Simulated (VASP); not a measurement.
# SiC (F-43m) in VASP: single point with r2SCAN

Aim: the single point of SiC with r2SCAN.

Program: VASP 6.6.1. These are calculated values, not measurements. Logs are shortened: lines on timing, memory, paths and dates and some standing lists are left out, and cuts for length are marked.

**What was measured.**

“Insight into the structural, elastic and electronic properties of a new orthorhombic 6O-SiC polytype”, 2020, pmc:7200658 quotes, for a bulk crystal of SiC: band gap 2.4 eV (indirect).

The runs below are set against these values where they give the same quantity.

### 1 The cell of the first run

The structure is cubic, space group F-43m (No. 216). The conventional cell has a = 4.356 Å, b = 4.356 Å, c = 4.356 Å, α = 90.00°, β = 90.00°, γ = 90.00°. Within 2.5 Å of Si (site symmetry -43m) lie 4 C at 1.89 Å. Within 2.5 Å of C (site symmetry -43m) lie 4 Si at 1.89 Å.

### 2 Single point, r2SCAN

Contents of POSCAR:

```
SiC
1.0
    0.0000000000      2.1781773191      2.1781773191
    2.1781773191      0.0000000000      2.1781773191
    2.1781773191      2.1781773191      0.0000000000
Si C
1 1
Direct
    0.0000000000      0.0000000000      0.0000000000
    0.2500000000      0.2500000000      0.2500000000
```

Contents of INCAR.step1:

```
SYSTEM = SiC
ALGO = Normal
EDIFF = 1E-5
ENCUT = 660
GGA = PE
GGA_COMPAT = .False.
ISMEAR = -4
LASPH = .True.
LCHARG = .False.
LREAL = .False.
LWAVE = .True.
NBANDS = 11
NELM = 120
PREC = Accurate
SIGMA = 0.02
```

Contents of INCAR.step2:

```
SYSTEM = SiC
ALGO = Normal
EDIFF = 1E-6
ENCUT = 660
GGA_COMPAT = .False.
ISIF = 2
ISMEAR = -4
ISTART = 1
LASPH = .True.
LCHARG = .False.
LMIXTAU = .True.
LREAL = .False.
LWAVE = .False.
METAGGA = R2SCAN
NBANDS = 11
NELM = 120
PREC = Accurate
SIGMA = 0.02
```

Contents of KPOINTS:

```
k-points
0
Gamma
  10 10 10
  0 0 0
```

Potentials or basis: VASP PAW PBE potentials, release 64 (Si, C).

On the command line:

```console
> cat potpaw_PBE.64/Si/POTCAR potpaw_PBE.64/C/POTCAR > POTCAR
> cp INCAR.step1 INCAR
> mpirun -np 1 vasp_std > vasp.out
> cp INCAR.step2 INCAR
> mpirun -np 1 vasp_std > vasp.out
```

OUTCAR:

```text
SYSTEM = SiC
   EDIFF = 1E-6
   ENCUT = 660
   ISIF = 2
   ISMEAR = -4
   ISTART = 1
   LASPH = .True.
   LREAL = .False.
   METAGGA = R2SCAN
   NELM = 120
   PREC = Accurate

 ion  position               nearest neighbor table
   1  0.000  0.000  0.000-   2 1.89   2 1.89   2 1.89   2 1.89
   2  0.250  0.250  0.250-   1 1.89   1 1.89   1 1.89   1 1.89

  LATTYP: Found a face centered cubic cell.
 ALAT       =     4.3563546382

  Lattice vectors:

 A1 = (   0.0000000000,   2.1781773191,   2.1781773191)
 A2 = (   2.1781773191,   0.0000000000,   2.1781773191)
 A3 = (   2.1781773191,   2.1781773191,   0.0000000000)

Analysis of symmetry for initial positions (statically):
=====================================================================
 Subroutine PRICEL returns:
 Original cell was already a primitive cell.

 Routine SETGRP: Setting up the symmetry group for a
 face centered cubic supercell.

 Subroutine GETGRP returns: Found 24 space group operations
 (whereof 24 operations were pure point group operations)
 out of a pool of 48 trial point group operations.

The static configuration has the point symmetry T_d .

Analysis of symmetry for dynamics (positions and initial velocities):
=====================================================================
 Subroutine PRICEL returns:
 Original cell was already a primitive cell.

 Routine SETGRP: Setting up the symmetry group for a
 face centered cubic supercell.

 Subroutine GETGRP returns: Found 24 space group operations
 (whereof 24 operations were pure point group operations)
 out of a pool of 48 trial point group operations.

The dynamic configuration has the point symmetry T_d .

 Subroutine INISYM returns: Found 24 space group operations
 (whereof 24 operations are pure point group operations),
 and found     1 'primitive' translations

----------------------------------------------------------------------------------------

                                     Primitive cell

  volume of cell :      20.6685

  direct lattice vectors                    reciprocal lattice vectors
     0.000000000  2.178177319  2.178177319    -0.229549723  0.229549723  0.229549723
     2.178177319  0.000000000  2.178177319     0.229549723 -0.229549723  0.229549723
     2.178177319  2.178177319  0.000000000     0.229549723  0.229549723 -0.229549723

  length of vectors
     3.080407906  3.080407906  3.080407906     0.397591783  0.397591783  0.397591783

  position of ions in fractional coordinates (direct lattice)
     0.000000000  0.000000000  0.000000000
     0.250000000  0.250000000  0.250000000

  ion indices of the primitive-cell ions
   primitive index   ion index
                 1           1
                 2           2

----------------------------------------------------------------------------------------

 KPOINTS: k-points

Automatic generation of k-mesh.
 Grid dimensions read from file:
 generate k-points for:   10   10   10

 Generating k-lattice:

  Cartesian coordinates                     Fractional coordinates (reciprocal lattice)
    -0.022954972  0.022954972  0.022954972     0.100000000  0.000000000  0.000000000
     0.022954972 -0.022954972  0.022954972     0.000000000  0.100000000  0.000000000
     0.022954972  0.022954972 -0.022954972     0.000000000  0.000000000  0.100000000

  Length of vectors
     0.039759178  0.039759178  0.039759178

  Shift w.r.t. Gamma in fractional coordinates (k-lattice)
     0.000000000  0.000000000  0.000000000

 TETIRR: Found    148 inequivalent tetrahedra from     6000

 Subroutine IBZKPT returns following result:
 ===========================================

 Found     47 irreducible k-points:

 Following reciprocal coordinates:
            Coordinates               Weight
  0.000000  0.000000  0.000000      1.000000
  0.100000  0.000000  0.000000      8.000000
  0.200000  0.000000  0.000000      8.000000
  0.300000  0.000000  0.000000      8.000000
  0.400000  0.000000  0.000000      8.000000
  0.500000  0.000000  0.000000      4.000000
[... 16 lines left out ...]
  0.300000  0.300000  0.000000      6.000000
  0.400000  0.300000  0.000000     24.000000
 [... further k-points ...]
   k-points           NKPTS =     47   k-points in BZ     NKDIM =     47   number of bands    NBANDS=     11
   number of dos      NEDOS =    301   number of ions     NIONS =      2
   total plane-waves  NPLWV =  21952
   dimension x,y,z NGX =    28 NGY =   28 NGZ =   28
   dimension x,y,z NGXF=    56 NGYF=   56 NGZF=   56
   ions per type =               1   1
   NGX,Y,Z   is equivalent  to a cutoff of  15.11, 15.11, 15.11 a.u.
   NGXF,Y,Z  is equivalent  to a cutoff of  30.22, 30.22, 30.22 a.u.
 SYSTEM =  SiC
   PREC   = accura    normal or accurate (medium, high low for compatibility)
   ISTART =      1    job   : 0-new  1-cont  2-samecut
   ICHARG =      0    charge: 1-file 2-atom 10-const
   ISPIN  =      1    spin polarized calculation?
   LNONCOLLINEAR =      F non collinear calculations
   LSORBIT =      F    spin-orbit coupling
   LASPH  =      T    aspherical Exc in radial PAW
   ENCUT  =  660.0 eV  48.51 Ry    6.96 a.u.   6.45  6.45  6.45*2*pi/ulx,y,z
   NELM   =    120;   NELMIN=  2; NELMDL=  0     # of ELM steps
   EDIFF  = 0.1E-05   stopping-criterion for ELM
   LREAL  =      F    real-space projection
   EDIFFG = 0.1E-04   stopping-criterion for IOM
   NSW    =      0    number of steps for IOM
   IBRION =     -1    ionic relax: 0-MD 1-quasi-New 2-CG
   NFREE  =      0    steps in history (QN), initial steepest desc. (CG)
   ISIF   =      2    stress and relaxation
   ISYM   =      2    0-nonsym 1-usesym 2-fastsym
   POTIM  = 0.5000    time-step for ionic-motion
   TEBEG  =    0.0;   TEEND  =   0.0 temperature during run
   PSTRESS=    0.0 pullay stress
   NELECT =       8.0000    total number of electrons
   NUPDOWN=      -1.0000    fix difference up-down
   EMIN   =  10.00;   EMAX   =-10.00  energy-range for DOS
   EFERMI =   0.00;   METHOD = LEGACY
   ISMEAR =    -4;   SIGMA  =   0.02  broadening in eV -4-tet -1-fermi 0-gaus
   EFERMI_NEDOS =   21; number of points for ismear=-14 and -15
   IALGO  =     38    algorithm
   IMIX   =      4    mixing-type and parameters
     AMIX     =   0.40;   BMIX     =  1.00
     AMIX_MAG =   1.60;   BMIX_MAG =  1.00
  volume/ion in A,a.u.               =      10.33        69.74
  Fermi-wavevector in a.u.,A,eV,Ry     =   1.193076  2.254588 19.366959  1.423431
  Thomas-Fermi vector in A             =   2.329099
   LORBIT       =      0    0 simple, 1 ext, 2 COOP (PROOUT), +10 PAW based schemes
   METAGGA = R2SCAN    functional components
   LHFCALC =     F    Hartree Fock is set to
   AEXX    =    0.0000 exact exchange contribution
   IVDW    =     0    specifies the selected vdW correction
   LEPSILON=     F    determine dielectric tensor
   LRPA    =     F    only Hartree local field effects (RPA)
 non-spin polarized calculation
 Fermi weights with tetrahedron method witout Bloechl corrections
  energy-cutoff  :      660.00
  volume of cell :       20.67
 maximum number of plane-waves:       821
 NGX is ok and might be reduce to    28

 number of electron       8.0000000 magnetization

 Free energy of the ion-electron system (eV)
  ---------------------------------------------------
  ext. energy  EPLUGINS =         0.00000000
  ---------------------------------------------------
  free energy    TOTEN  =       -19.33150913 eV

  energy without entropy =      -19.33150913  energy(sigma->0) =      -19.33150913

 E-fermi :   8.1012     XC(G=0): -11.9391

 val. band max:        7.9928474262   @ k =   0.0000   0.0000   0.0000
 cond. band min:       9.7191793613   @ k =   0.5000   0.5000   0.0000
 fundamental gap:      1.7263319351
 Fermi energy:         8.1011762843

 k-point     1 :       0.0000    0.0000    0.0000
  band No.  band energies     occupation
      1      -8.1943      2.00000
      2       7.9928      2.00000
      3       7.9928      2.00000
      4       7.9928      2.00000
      5      14.8420      0.00000
      6      15.8527      0.00000
      7      15.8527      0.00000
      8      15.8527      0.00000
      9      23.2107      0.00000
     10      23.2107      0.00000
     11      25.7763      0.00000

 k-point     2 :       0.1000    0.0000    0.0000
  band No.  band energies     occupation
      1      -7.9917      2.00000
      2       6.9443      2.00000
      3       7.8531      2.00000
      4       7.8531      2.00000
      5      15.0937      0.00000
      6      16.1116      0.00000
      7      16.1116      0.00000
      8      16.1978      0.00000
      9      22.2738      0.00000
     10      22.2738      0.00000
     11      25.3959      0.00000

 k-point     3 :       0.2000    0.0000    0.0000
  band No.  band energies     occupation
      1      -7.3940      2.00000
      2       4.7345      2.00000
      3       7.5313      2.00000
      4       7.5313      2.00000
      5      14.7826      0.00000
      6      16.4916      0.00000
      7      16.4917      0.00000
      8      17.5447      0.00000
      9      21.6100      0.00000
     10      21.6100      0.00000
     11      24.4464      0.00000

 k-point     4 :       0.3000    0.0000    0.0000
  band No.  band energies     occupation
      1      -6.4421      2.00000
      2       2.3288      2.00000
      3       7.1985      2.00000
      4       7.1985      2.00000
      5      14.3671      0.00000
      6      16.3353      0.00000
      7      16.3353      0.00000
      8      18.6201      0.00000
      9      22.5147      0.00000
     10      22.5147      0.00000
     11      24.1943      0.00000

 k-point     5 :       0.4000    0.0000    0.0000
  band No.  band energies     occupation
      1      -5.2808      2.00000
      2       0.2137      2.00000
      3       6.9674      2.00000
      4       6.9674      2.00000
      5      14.0908      0.00000
      6      15.9297      0.00000
      7      15.9297      0.00000
      8      18.9439      0.00000
      9      24.5987      0.00000
     10      24.5988      0.00000
     11      24.8791      0.00000
[... 211 lines left out ...]
 k-point    21 :      -0.3000    0.2000    0.0000
  band No.  band energies     occupation
      1      -5.0431      2.00000
      2       1.3206      2.00000
      3       4.0480      2.00000
      4       6.7656      2.00000
      5      14.1342      0.00000
      6      16.9403      0.00000
      7      17.3805      0.00000
      8      19.1285      0.00000
      9      21.4824      0.00000
     10      24.5437      0.00000
     11      28.2251      0.00000

 k-point    22 :      -0.2000    0.2000    0.0000
  band No.  band energies     occupation
      1      -6.1222      2.00000
      2       2.9764      2.00000
      3       4.6682      2.00000
      4       7.3123      2.00000
      5      15.1518      0.00000
      6      16.6754      0.00000
      7      16.9909      0.00000
      8      17.9061      0.00000
      9      20.1915      0.00000
     10      24.4966      0.00000
     11      28.2580      0.00000

 k-point    23 :       0.3000    0.3000    0.0000
  band No.  band energies     occupation
      1      -5.8457      2.00000
      2       3.4249      2.00000
      3       5.5215      2.00000
      4       5.5215      2.00000
      5      11.6140      0.00000
      6      14.1453      0.00000
      7      20.3927      0.00000
      8      20.3927      0.00000
      9      21.3689      0.00000
     10      25.9667      0.00000
     11      30.9209      0.00000

 k-point    24 :       0.4000    0.3000    0.0000
  band No.  band energies     occupation
      1      -4.9573      2.00000
      2       2.1568      2.00000
      3       4.7199      2.00000
      4       5.2458      2.00000
      5      11.2929      0.00000
      6      14.1608      0.00000
      7      20.5051      0.00000
      8      20.8085      0.00000
      9      22.8497      0.00000
     10      27.0913      0.00000
     11      30.5069      0.00000

 [... further k-points ...]

------------------------ aborting loop because EDIFF is reached ----------------------------------------

  FORCE on cell =-STRESS in cart. coord.  units (eV):
  Direction    XX          YY          ZZ          XY          YZ          ZX
  --------------------------------------------------------------------------------------
  -------------------------------------------------------------------------------------
  Total       -0.0509135     -0.0509135     -0.0509135     -0.0000000     -0.0000000     -0.0000000
  in kB       -3.9466945     -3.9466945     -3.9466945     -0.0000000     -0.0000000     -0.0000000
  external PRESSURE =      -3.9466945 kB  Pullay stress =       0.0000000 kB

 VOLUME and BASIS-vectors are now :
 -----------------------------------------------------------------------------
  energy-cutoff  :      660.00
  volume of cell :       20.67
      direct lattice vectors                 reciprocal lattice vectors
     0.000000000  2.178177319  2.178177319    -0.229549723  0.229549723  0.229549723
     2.178177319  0.000000000  2.178177319     0.229549723 -0.229549723  0.229549723
     2.178177319  2.178177319  0.000000000     0.229549723  0.229549723 -0.229549723

 POSITION                                       TOTAL-FORCE (eV/Angst)
 -----------------------------------------------------------------------------------
      0.00000      0.00000      0.00000         0.000000      0.000000      0.000000
      1.08909      1.08909      1.08909        -0.000000     -0.000000     -0.000000
 -----------------------------------------------------------------------------------
    total drift:                               -0.000000     -0.000000     -0.000000

  FREE ENERGIE OF THE ION-ELECTRON SYSTEM (eV)
  ---------------------------------------------------
  free  energy   TOTEN  =       -19.3315091317 eV

  energy  without entropy=      -19.3315091317  energy(sigma->0) =      -19.33150913
```

Wall time 69 s (1 thread of Intel Xeon 8481C, shared host); peak memory 0.17 GiB.

Results:

| Item | Value |
| --- | --- |
| Free energy | -19.3315 eV |
| Pressure | -0.4 GPa |
| Band gap on the k mesh | 1.73 eV (least direct gap 5.06 eV) |

Caveat: the PAW data sets were made with another functional, which shifts forces and pressure a little.

### 3 Comparison with measurements

Step 2. Against the measured gap of SiC, 2.4 eV (indirect; quoted in “Insight into the structural, elastic and electronic properties of a new orthorhombic 6O-SiC polytype”, 2020, pmc:7200658), the calculated 1.73 eV is off by -0.67 eV. The value is that of r2SCAN on a finite k mesh, which can miss the band edges, without temperature or zero-point motion.
